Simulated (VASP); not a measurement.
Wanted: the native input for a VASP 6.6.1 run.

* Task: relaxation of cell and atoms
* Functional: PBE
* Potentials or basis: VASP PAW PBE potentials, release 64 (Ag)
* Cutoff: 500 eV
* k mesh: 18 × 18 × 18
* Occupations: gaussian, width 0.1 eV
* Spin: no spin polarisation
* Dipole correction: no
* Further INCAR settings: ALGO = Normal; EDIFF = 1e-07; IBRION = 2; EDIFFG = -0.002; NSW = 100; ISIF = 3

The structure of Ag lies in POSCAR:

```
Ag
1.0
   -1.6229757833      1.6229757833      1.6229757833
    1.6229757833     -1.6229757833      1.6229757833
    1.6229757833      1.6229757833     -1.6229757833
Ag
1
Direct
    0.0000000000      0.0000000000      0.0000000000
```

This isn't the form of Ag at room conditions, which is fcc.

The input as run:

INCAR

```
SYSTEM = Ag
ALGO     = Normal         ! electronic algorithm
EDIFF    = 1E-7           ! SCF threshold, eV
EDIFFG   = -0.002         ! ionic threshold
ENCUT    = 500            ! plane-wave cutoff, eV
GGA      = PE             ! functional
GGA_COMPAT= .FALSE.      
IBRION   = 2              ! ionic algorithm
ISIF     = 3              ! what is computed and relaxed
ISMEAR   = 0              ! smearing method
LASPH    = .TRUE.         ! aspherical terms in the spheres
LCHARG   = .FALSE.        ! write CHGCAR
LREAL    = .FALSE.        ! projectors in reciprocal space
LWAVE    = .FALSE.        ! write WAVECAR
NELM     = 120            ! most SCF steps
NELMIN   = 4            
NSW      = 100            ! ionic steps
PREC     = Accurate       ! precision mode
SIGMA    = 0.1            ! smearing width, eV
```

KPOINTS

```
k-points
0
G
  18 18 18
  0 0 0
```

Potentials or basis: VASP PAW PBE potentials, release 64 (Ag).

Command:

```bash
$ cat potpaw_PBE.64/Ag/POTCAR > POTCAR
$ mpirun -np 1 vasp_std > vasp.out
```

It gave:

| Item | Value |
| --- | --- |
| Relaxed volume | 18.01 Å³/atom |
| Relaxed cell | a = 2.860 Å, b = 2.860 Å, c = 2.860 Å, α = 109.47°, β = 109.47°, γ = 109.47° |
| Space group after relaxing (to 0.1 Å) | Im-3m (No. 229) |
| Energy gained by relaxing | 13.8 meV/atom |
| Ionic steps | 3 |
| Pressure after relaxing | 0.0 GPa |
| Band gap on the k mesh | zero (an odd number of electrons rules out a gap without spin polarisation) |

Wall time 81 s on 1 thread of Intel Xeon 8481C, with other jobs on the host, peak memory 0.17 GiB.
